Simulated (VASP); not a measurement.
## CaO: single point with HF

Crystal: CaO.

```
Ca O
1.0
     0.00000    2.39755    2.39755
     2.39755    0.00000    2.39755
     2.39755    2.39755    0.00000
Ca O
1 1
Cartesian
  0.0000 0.0000 0.0000
  2.3975 2.3975 2.3975
```

```json
{"Program": "VASP 6.6.1", "Task": "single point", "Functional": "HF", "Potentials or basis": "VASP PAW PBE potentials, release 64 (Ca_sv, O)", "Cutoff": "520 eV", "k mesh": "4 × 4 × 4", "Occupations": "gaussian, width 0.01 eV", "Spin": "no spin polarisation"}
```

| Quantity | Value |
| --- | --- |
| Pressure | 5.5 GPa |
| Band gap on the k mesh | 14.07 eV (least direct gap 14.58 eV) |

Levels at points of the mesh, in eV from the valence-band top:
```csv
k point,band 4,band 5,band 6,band 7,band 8,band 9,band 10,band 11,band 12,band 13
"(0.00, 0.00, 0.00)",-21.99,-21.30,0.00,0.00,0.00,14.78,17.77,17.77,17.77,19.95
"(0.50, 0.00, 0.00)",-22.03,-18.98,-3.16,-1.36,-1.36,18.65,18.74,21.03,21.03,24.07
"(0.50, 0.50, 0.00)",-22.28,-20.98,-1.67,-0.51,-0.51,14.07,20.22,21.79,22.61,22.92
```

Wall time 5.3 min on 1 thread of Intel(R) Xeon(R) Platinum 8488C (Sapphire Rapids) (shared host), peak memory 0.17 GiB.

Caveat: the k points lie up to 0.57 Å⁻¹ apart; the PAW data sets were made with another functional, which shifts forces and pressure a little. A k mesh can miss the band edges.
